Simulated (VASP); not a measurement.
# Re (I4/mmm) in VASP: further runs

The runs below take Re through electric field gradients, with LDA.

All numbers are computed with VASP 6.6.1; they aren't measurements. Logs are shortened: lines on timing, memory, paths and dates and some standing lists are left out, and cuts for length are marked.

**1. The cell of the first run**

The structure is tetragonal, space group I4/mmm (No. 139). Conventional cell: a = 2.793 Å, b = 2.793 Å, c = 3.832 Å, α = 90.00°, β = 90.00°, γ = 90.00°. Re (site symmetry 4/mmm) has 12 Re at 2.75 to 2.79 Å within 3.6 Å.

**2. Electric field gradients, LDA (zz strain of -3 %)**

INCAR

```
PREC = Accurate ; ENCUT = 520
EDIFF = 1E-8 ; ISMEAR = -1
SIGMA = 0.03 ; LREAL = F
LASPH = T ; NELM = 120
ALGO = Normal ; ISIF = 2
LWAVE = F ; LCHARG = F
LEFG = T ; NBANDS = 10
GGA_COMPAT = F
```

KPOINTS

```
regular mesh
0
Gamma
  14 14 14
```

POSCAR

```
Re
1.0
    0.0000000000      1.9750000000      1.9157500000
    1.9750000000      0.0000000000      1.9157500000
    1.9750000000      1.9750000000      0.0000000000
Re
1
Direct
    0.0000000000      0.0000000000      0.0000000000
```

Potentials or basis: VASP PAW LDA potentials, release 64 (Re).

Started as:

```sh
$ cat potpaw_LDA.64/Re/POTCAR > POTCAR
$ mpirun -np 1 vasp_std > vasp.out
```

OUTCAR:

```text
PREC = Accurate
   ENCUT = 520
   EDIFF = 1E-8
   ISMEAR = -1
   LREAL = F
   LASPH = T
   NELM = 120
   ISIF = 2

 ion  position               nearest neighbor table
   1  0.000  0.000  0.000-

  LATTYP: Found a body centered tetragonal cell.
 ALAT       =     2.7930717857
 C/A-ratio  =     1.3717871555

  Lattice vectors:

 A1 = (   0.0000000000,  -1.9750000000,  -1.9157500000)
 A2 = (   0.0000000000,   1.9750000000,  -1.9157500000)
 A3 = (   1.9750000000,   0.0000000000,   1.9157500000)

Analysis of symmetry for initial positions (statically):
=====================================================================
 Subroutine PRICEL returns:
 Original cell was already a primitive cell.

 Routine SETGRP: Setting up the symmetry group for a
 body centered tetragonal supercell.

 Subroutine GETGRP returns: Found 16 space group operations
 (whereof 16 operations were pure point group operations)
 out of a pool of 16 trial point group operations.

The static configuration has the point symmetry D_4h.

Analysis of symmetry for dynamics (positions and initial velocities):
=====================================================================
 Subroutine PRICEL returns:
 Original cell was already a primitive cell.

 Routine SETGRP: Setting up the symmetry group for a
 body centered tetragonal supercell.

 Subroutine GETGRP returns: Found 16 space group operations
 (whereof 16 operations were pure point group operations)
 out of a pool of 16 trial point group operations.

The dynamic configuration has the point symmetry D_4h.

 Subroutine INISYM returns: Found 16 space group operations
 (whereof 16 operations are pure point group operations),
 and found     1 'primitive' translations

----------------------------------------------------------------------------------------

                                     Primitive cell

  volume of cell :      14.9452

  direct lattice vectors                    reciprocal lattice vectors
     0.000000000  1.975000000  1.915750000    -0.253164557  0.253164557  0.260994389
     1.975000000  0.000000000  1.915750000     0.253164557 -0.253164557  0.260994389
[... 121 lines left out ...]

 Free energy of the ion-electron system (eV)
  ---------------------------------------------------
  ext. energy  EPLUGINS =         0.00000000
  ---------------------------------------------------
  free energy    TOTEN  =       -13.66246624 eV

  energy without entropy =      -13.65903651  energy(sigma->0) =      -13.66075137

 E-fermi :   7.9066     XC(G=0): -13.7586

 val. band max:        7.9065916299   @ k =  -0.2143   0.0714   0.2857
 cond. band min:       7.9109287279   @ k =   0.2857   0.2143   0.0000
 fundamental gap:      0.0043370980
 Fermi energy:         7.9066143400

 k-point     1 :       0.0000    0.0000    0.0000
  band No.  band energies     occupation
      1      -2.0337      2.00000
      2       5.8881      2.00000
      3       5.8881      2.00000
      4       6.3151      2.00000
      5       8.8241      0.00000
      6       9.3992      0.00000
      7      21.8933      0.00000
      8      27.0549      0.00000
      9      27.0549      0.00000
     10      28.1118      0.00000
[... 287 lines left out ...]
 k-point    24 :       0.2857    0.1429    0.0000
  band No.  band energies     occupation
      1       0.8506      2.00000
      2       4.4521      2.00000
      3       6.4955      2.00000
      4       7.0441      2.00000
      5       8.6888      0.00000
      6      10.1197      0.00000
      7      23.1846      0.00000
      8      26.5637      0.00000
      9      28.5591      0.00000
     10      29.3573      0.00000

 [... further k-points ...]

------------------------ aborting loop because EDIFF is reached ----------------------------------------

  FORCE on cell =-STRESS in cart. coord.  units (eV):
  Direction    XX          YY          ZZ          XY          YZ          ZX
  --------------------------------------------------------------------------------------
  -------------------------------------------------------------------------------------
  Total       -1.4226797     -1.4226797     -0.8264406      0.0000000     -0.0000000     -0.0000000
  in kB     -152.5157508   -152.5157508    -88.5970381      0.0000000     -0.0000000     -0.0000000
  external PRESSURE =    -131.2095132 kB  Pullay stress =       0.0000000 kB

 VOLUME and BASIS-vectors are now :
 -----------------------------------------------------------------------------
  energy-cutoff  :      520.00
  volume of cell :       14.95
      direct lattice vectors                 reciprocal lattice vectors
     0.000000000  1.975000000  1.915750000    -0.253164557  0.253164557  0.260994389
     1.975000000  0.000000000  1.915750000     0.253164557 -0.253164557  0.260994389
     1.975000000  1.975000000  0.000000000     0.253164557  0.253164557 -0.260994389

 POSITION                                       TOTAL-FORCE (eV/Angst)
 -----------------------------------------------------------------------------------
      0.00000      0.00000      0.00000         0.000000     -0.000000      0.000000
 -----------------------------------------------------------------------------------
    total drift:                                0.000000     -0.000000     -0.000000

  FREE ENERGIE OF THE ION-ELECTRON SYSTEM (eV)
  ---------------------------------------------------
  free  energy   TOTEN  =       -13.6624662390 eV

  energy  without entropy=      -13.6590365060  energy(sigma->0) =      -13.66075137

 Electric field gradients (V/A^2)
---------------------------------------------------------------------
 ion       V_xx      V_yy      V_zz      V_xy      V_xz      V_yz
---------------------------------------------------------------------
   1      -9.458    -9.458    18.916    -0.000     0.000     0.000
---------------------------------------------------------------------

 Electric field gradients after diagonalization (V/A^2)
 (convention: |V_zz| > |V_xx| > |V_yy|)
----------------------------------------------------------------------
 ion       V_xx      V_yy      V_zz     asymmetry (V_yy - V_xx)/ V_zz
----------------------------------------------------------------------
   1      -9.458    -9.458    18.916       0.000
----------------------------------------------------------------------

           NMR quadrupolar parameters

 Cq : quadrupolar parameter    Cq=e*Q*V_zz/h
 eta: asymmetry parameters     (V_yy - V_xx)/ V_zz
 Q  : nuclear electric quadrupole moment in mb (millibarn)
----------------------------------------------------------------------
 ion       Cq(MHz)       eta       Q (mb)
----------------------------------------------------------------------
   1       0.046       0.000       1.000
----------------------------------------------------------------------
```

Run time: 28 s. Hardware: 1 thread of Intel Xeon (Emerald Rapids), shared host; peak memory 0.15 GiB.

What came out:

```yaml
Free_energy: -13.6625 eV
Pressure: -13.1 GPa
Band_gap_on_the_k_mesh: zero (an odd number of electrons rules out a gap without spin polarisation)
Largest_electric_field_gradient_by_atom: Re +18.9 V/Å²
```

Stress tensor (GPa, compression positive):
```
-15.25   0.00   0.00
  0.00 -15.25   0.00
  0.00   0.00  -8.86
```

Levels at points of the mesh, in eV from the Fermi level:
```csv
k point,band 1,band 2,band 3,band 4,band 5,band 6,band 7,band 8,band 9
"(0.00, 0.00, 0.00)",-9.94,-2.02,-2.02,-1.59,0.92,1.49,13.99,19.15,19.15
"(0.50, 0.00, 0.00)",-6.74,-2.32,-1.85,0.33,3.58,3.87,9.78,13.46,19.75
"(0.50, 0.50, 0.00)",-6.66,-5.87,3.29,3.65,4.48,4.48,11.88,11.88,13.29
"(0.50, 0.00, 0.50)",-6.69,-5.80,2.66,3.66,4.23,4.67,12.18,12.53,12.62
```

Electric field gradients, principal values (V/Å²):
```
atom   least  middle  greatest (by size)
1 Re  -9.458  -9.458              18.916
```

Caveat: the cell differs from its parent crystal (zz strain of -3 %); the stress differs along the axes, from -15 to -9 GPa; without QUAD_EFG the Cq values of the log hold for a quadrupole moment of 1 mb, not for the nuclei; spin-orbit coupling is left out, which moves the levels of the heavy elements.

**3. Electric field gradients, LDA (zz strain of -3 %)**

INCAR

```
SYSTEM = Re
  PREC = Accurate
  ENCUT = 520
  EDIFF = 1E-8
  ISMEAR = -1
  SIGMA = 0.03
  LREAL = .False.
  LASPH = .True.
  NELM = 120
  ALGO = Normal
  ISIF = 2
  LWAVE = .False.
  LCHARG = .False.
  GGA = CA
  LEFG = .True.
  NBANDS = 10
  GGA_COMPAT = .False.
```

KPOINTS

```
regular mesh
0
Gamma
  14 14 14
  0 0 0
```

POSCAR is that of step 2.

Potentials or basis: VASP PAW LDA potentials, release 64 (Re).

Started as:

```sh
$ cat potpaw_LDA.64/Re/POTCAR > POTCAR
$ mpirun -np 1 vasp_std > vasp.out
```

OUTCAR:

```text
SYSTEM = Re
   PREC = Accurate
   ENCUT = 520
   EDIFF = 1E-8
   ISMEAR = -1
   LREAL = .False.
   LASPH = .True.
   NELM = 120
   ISIF = 2
   GGA = CA

 ion  position               nearest neighbor table
   1  0.000  0.000  0.000-

  LATTYP: Found a body centered tetragonal cell.
 ALAT       =     2.7930717857
 C/A-ratio  =     1.3717871555

  Lattice vectors:

 A1 = (   0.0000000000,  -1.9750000000,  -1.9157500000)
 A2 = (   0.0000000000,   1.9750000000,  -1.9157500000)
 A3 = (   1.9750000000,   0.0000000000,   1.9157500000)

Analysis of symmetry for initial positions (statically):
=====================================================================
 Subroutine PRICEL returns:
 Original cell was already a primitive cell.

 Routine SETGRP: Setting up the symmetry group for a
 body centered tetragonal supercell.

 Subroutine GETGRP returns: Found 16 space group operations
 (whereof 16 operations were pure point group operations)
 out of a pool of 16 trial point group operations.

The static configuration has the point symmetry D_4h.

Analysis of symmetry for dynamics (positions and initial velocities):
=====================================================================
 Subroutine PRICEL returns:
 Original cell was already a primitive cell.

 Routine SETGRP: Setting up the symmetry group for a
 body centered tetragonal supercell.

 Subroutine GETGRP returns: Found 16 space group operations
 (whereof 16 operations were pure point group operations)
 out of a pool of 16 trial point group operations.

The dynamic configuration has the point symmetry D_4h.

[... 156 lines left out ...]
      5       8.8241      0.00000
      6       9.3992      0.00000
      7      21.8933      0.00000
      8      27.0549      0.00000
      9      27.0549      0.00000
     10      28.1118      0.00000
[... 287 lines left out ...]
 k-point    24 :       0.2857    0.1429    0.0000
  band No.  band energies     occupation
      1       0.8506      2.00000
      2       4.4521      2.00000
      3       6.4955      2.00000
      4       7.0441      2.00000
      5       8.6888      0.00000
      6      10.1197      0.00000
      7      23.1846      0.00000
      8      26.5637      0.00000
      9      28.5591      0.00000
     10      29.3573      0.00000

 [... further k-points ...]

------------------------ aborting loop because EDIFF is reached ----------------------------------------

  FORCE on cell =-STRESS in cart. coord.  units (eV):
  Direction    XX          YY          ZZ          XY          YZ          ZX
  --------------------------------------------------------------------------------------
  -------------------------------------------------------------------------------------
  Total       -1.4226797     -1.4226797     -0.8264406      0.0000000     -0.0000000     -0.0000000
  in kB     -152.5157508   -152.5157508    -88.5970381      0.0000000     -0.0000000     -0.0000000
  external PRESSURE =    -131.2095132 kB  Pullay stress =       0.0000000 kB

 VOLUME and BASIS-vectors are now :
 -----------------------------------------------------------------------------
  energy-cutoff  :      520.00
  volume of cell :       14.95
      direct lattice vectors                 reciprocal lattice vectors
     0.000000000  1.975000000  1.915750000    -0.253164557  0.253164557  0.260994389
     1.975000000  0.000000000  1.915750000     0.253164557 -0.253164557  0.260994389
     1.975000000  1.975000000  0.000000000     0.253164557  0.253164557 -0.260994389

 POSITION                                       TOTAL-FORCE (eV/Angst)
 -----------------------------------------------------------------------------------
      0.00000      0.00000      0.00000         0.000000     -0.000000      0.000000
 -----------------------------------------------------------------------------------
    total drift:                                0.000000     -0.000000     -0.000000

  FREE ENERGIE OF THE ION-ELECTRON SYSTEM (eV)
  ---------------------------------------------------
  free  energy   TOTEN  =       -13.6624662390 eV

  energy  without entropy=      -13.6590365060  energy(sigma->0) =      -13.66075137

 Electric field gradients (V/A^2)
---------------------------------------------------------------------
 ion       V_xx      V_yy      V_zz      V_xy      V_xz      V_yz
---------------------------------------------------------------------
   1      -9.458    -9.458    18.916    -0.000     0.000     0.000
---------------------------------------------------------------------

 Electric field gradients after diagonalization (V/A^2)
 (convention: |V_zz| > |V_xx| > |V_yy|)
----------------------------------------------------------------------
 ion       V_xx      V_yy      V_zz     asymmetry (V_yy - V_xx)/ V_zz
----------------------------------------------------------------------
   1      -9.458    -9.458    18.916       0.000
----------------------------------------------------------------------

           NMR quadrupolar parameters

 Cq : quadrupolar parameter    Cq=e*Q*V_zz/h
 eta: asymmetry parameters     (V_yy - V_xx)/ V_zz
 Q  : nuclear electric quadrupole moment in mb (millibarn)
----------------------------------------------------------------------
 ion       Cq(MHz)       eta       Q (mb)
----------------------------------------------------------------------
   1       0.046       0.000       1.000
----------------------------------------------------------------------
```

OSZICAR:

```text
N       E                     dE             d eps       ncg     rms          rms(c)
DAV:   1     0.105728866939E+02    0.10573E+02   -0.33067E+03  6486   0.628E+02
DAV:   2    -0.134047056351E+02   -0.23978E+02   -0.20971E+02  6452   0.140E+02
DAV:   3    -0.144161499262E+02   -0.10114E+01   -0.97915E+00  7706   0.415E+01
DAV:   4    -0.144198171610E+02   -0.36672E-02   -0.36650E-02  7706   0.136E+00
DAV:   5    -0.144198199797E+02   -0.28188E-05   -0.28191E-05  6620   0.342E-02    0.293E+01
DAV:   6    -0.138463228915E+02    0.57350E+00   -0.51117E-01  7780   0.108E+01    0.121E+01
DAV:   7    -0.136681557364E+02    0.17817E+00   -0.34919E-01  7788   0.850E+00    0.372E-01
DAV:   8    -0.136629988498E+02    0.51569E-02   -0.22169E-03  6590   0.312E-01    0.154E-01
DAV:   9    -0.136624642659E+02    0.53458E-03   -0.27038E-04  6736   0.967E-02    0.223E-02
DAV:  10    -0.136624663406E+02   -0.20747E-05   -0.11965E-05  6988   0.240E-02    0.104E-02
DAV:  11    -0.136624662683E+02    0.72272E-07   -0.26056E-07  6586   0.780E-03    0.131E-03
DAV:  12    -0.136624662388E+02    0.29518E-07   -0.46578E-08  6490   0.305E-03    0.434E-04
DAV:  13    -0.136624662390E+02   -0.14791E-09   -0.52995E-10  3264   0.290E-04
   1 F= -.13662466E+02 E0= -.13660751E+02  d E =-.342973E-02
```

Wall time 30 s (1 thread of Intel Xeon (Emerald Rapids), shared host); peak memory 0.16 GiB.

Results:

| Property | Result |
| --- | --- |
| Free energy | -13.6625 eV |
| Pressure | -13.1 GPa |
| Band gap on the k mesh | zero (an odd number of electrons rules out a gap without spin polarisation) |
| Largest electric field gradient by atom | Re +18.9 V/Å² |

Levels at points of the mesh, in eV from the Fermi level:
```tsv
k point	band 2	band 3	band 4	band 5	band 6	band 7
(0.00, 0.00, 0.00)	-2.02	-2.02	-1.59	0.92	1.49	13.99
(0.50, 0.00, 0.00)	-2.32	-1.85	0.33	3.58	3.87	9.78
(0.50, 0.50, 0.00)	-5.87	3.29	3.65	4.48	4.48	11.88
(0.50, 0.00, 0.50)	-5.80	2.66	3.66	4.23	4.67	12.18
```

Electric field gradients, principal values (V/Å²):
```
atom   least  middle  greatest (by size)
1 Re  -9.458  -9.458              18.916
```

Caveat: the cell differs from its parent crystal (zz strain of -3 %); the stress differs along the axes, from -15 to -9 GPa; without QUAD_EFG the Cq values of the log hold for a quadrupole moment of 1 mb, not for the nuclei; spin-orbit coupling is left out, which moves the levels of the heavy elements.
